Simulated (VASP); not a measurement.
Si21H8Cl2, 31 atoms in the cell. The cell holds a slab with vacuum, 31 atoms: a = 7.679 Å, b = 7.679 Å, c = 19.256 Å, α = 90.00°, β = 90.00°, γ = 90.00°. 

* Program: VASP 6.6.1
* Task: single point
* Functional: PBE
* Potentials or basis: VASP PAW PBE potentials, release 64 (H, Si, Cl)
* Cutoff: 400 eV
* k mesh: 1 × 1 × 1
* Occupations: fermi-dirac, width 0.02 eV
* Spin: no spin polarisation
* Dipole correction: no
* Further INCAR settings: LREAL = Auto; ALGO = Normal; EDIFF = 1e-06; NBANDS = 74; NELMDL = -8

Potentials or basis: VASP PAW PBE potentials, release 64 (H, Si, Cl).

Run with:

```sh
$ cat potpaw_PBE.64/H/POTCAR potpaw_PBE.64/Si/POTCAR potpaw_PBE.64/Cl/POTCAR > POTCAR
$ mpirun -np 1 vasp_gam > vasp.out
```

Hardware: 1 thread of Intel(R) Xeon(R) Processor (Emerald Rapids) (shared host).

Q: Estimate the wall time of this run.

A: Run time: 3.3 min on 1 thread of Intel(R) Xeon(R) Processor (Emerald Rapids) (shared host), peak memory 0.65 GiB. Counts: scf iterations 29, k points 1.
